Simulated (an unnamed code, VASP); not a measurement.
# Sr3Zn: VASP beside the unnamed code

```
Sr Zn
1.0
     5.47994    0.00000    0.00000
     0.00000    5.47994    0.00000
     0.00000    0.00000    5.47994
Sr Zn
3 1
Direct
  0.50912 0.00000 0.50000
  0.50000 0.50000 0.00000
  0.00000 0.50000 0.50000
  0.00000 0.00000 0.00000
```

Alike in both runs: task single point; functional PBE; k mesh 4 × 4 × 4; occupations fermi-dirac, width 0.05 eV; no spin polarisation.

|  | VASP | unnamed code |
| --- | --- | --- |
| version | VASP 6.6.1 | unnamed code |
| potentials or method | VASP PAW PBE potentials, release 64 (Sr_sv, Zn) | plane waves, PAW |
| plane-wave cutoff (eV) | 520 | 420 |
| valence electrons in the cell | 42 | 42 |

```csv
,VASP,unnamed code,unnamed code less VASP
rms of the force components (eV/Å),0.033,0.033,-0.0001
```

Atom by atom the forces differ by 0.000 eV/Å (rms over components).
